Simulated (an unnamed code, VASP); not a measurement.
**KLiF2: VASP beside the unnamed code**

```
CELL_PARAMETERS angstrom
1.60592 0.92718 5.59183
-1.60592 0.92718 5.59183
0.00000 -1.85435 5.59183
ATOMIC_POSITIONS crystal
Li 0.00000 0.00000 0.00000
K 0.50000 0.50000 0.50000
F 0.26895 0.26895 0.26895
F 0.73105 0.73105 0.73105
```

Alike in both runs: task single point; functional r2SCAN; k mesh 8 × 8 × 8; no spin polarisation.

```csv
,VASP,unnamed code
version,VASP 6.6.1,unnamed code
potentials or method,"VASP PAW PBE potentials, release 64 (Li_sv, K_sv, F)","plane waves, PAW"
plane-wave cutoff (eV),520,500
occupations,"gaussian, width 0.01 eV",fixed
valence electrons in the cell,26,26
```

The unnamed code gave:

* gap on the k mesh at the Fermi level (eV): 7.63
* rms of the force components (eV/Å): 0.030

Estimate VASP's values.

gap on the k mesh at the Fermi level (eV): 7.66; rms of the force components (eV/Å): 0.052.

VASP's potentials were made for PBE, not for r2SCAN. Atom by atom the forces differ by 0.021 eV/Å (rms over components).

Noted on VASP's run: the cutoff is under 1.25 times that of the potentials, so the pressure is a little rough.

Cost of the runs:

|  | VASP | unnamed code |
| --- | --- | --- |
| wall time | not given | 4.4 s |
| run on | 1 core | 2 threads |
| processor | Intel Xeon 8259CL | Arm Neoverse V1 |
| launch command | `mpirun -np 1 vasp_std > vasp.out` | `dft run input.yaml --threads 2 --pin off --max-ram 2764MiB --backend cpu --events-out ev --progress --plain --runs-dir out` |

Each run was timed once on a host shared with other jobs, which can slow it. A run may also have computed things that aren't shown. The unnamed code was a development build. These times show the scale of the cost.
